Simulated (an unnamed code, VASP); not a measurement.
## One calculation of Ta, two programs

```
Ta
1.0
    14.00000    0.00000    0.00000
     0.00000   14.40000    0.00000
     0.00000    0.00000   14.80000
Ta
1
Direct
  0.50000 0.50000 0.50000
```

Alike in both runs: task single point; functional LDA; k mesh 1 × 1 × 1; occupations fermi-dirac, width 0.01 eV; collinear spin.

|  | VASP | unnamed code |
| --- | --- | --- |
| version | VASP 6.6.1 | unnamed code |
| potentials or method | VASP PAW LDA potentials, release 64 (Ta_pv), cutoff 400 eV | plane waves (420 eV) with PAW, scalar-relativistic |
| valence electrons in the cell | 11 | 13 |

```tsv
	VASP	unnamed code	unnamed code less VASP
net moment per atom (μB)	3.00	3.00	0.000
size of the moment on the site where the two differ most (μB)	2.13	3.00	+0.872
```

LDA's correlation is that of Perdew and Zunger in VASP and of Perdew and Wang (1992) in the unnamed code. Site moments also hang on the region over which each program counts them. VASP's potentials hold 11 valence electrons a cell and the unnamed code's 13, so a difference there can come from the potentials and not from the codes. The unnamed code's warnings: stability check not made, xc potential rough in thin density.

Neither program's run includes spin-orbit coupling.

Run times:

|  | VASP | unnamed code |
| --- | --- | --- |
| wall time | not given | 15 s |
| run on | 1 core | 4 threads |
| processor | Intel Xeon Platinum 8375C (Ice Lake) | Arm Neoverse V1 |
| launch command | `mpirun -np 1 vasp_gam > vasp.out` | `dft run input.yaml --threads 4 --pin off --max-ram 8192MiB --backend cpu --events-out ev --progress --plain --runs-dir out` |

Each time is that of a single run on a host shared with other jobs, which can slow it. A time includes anything else that the run computed. The unnamed code was a development build.
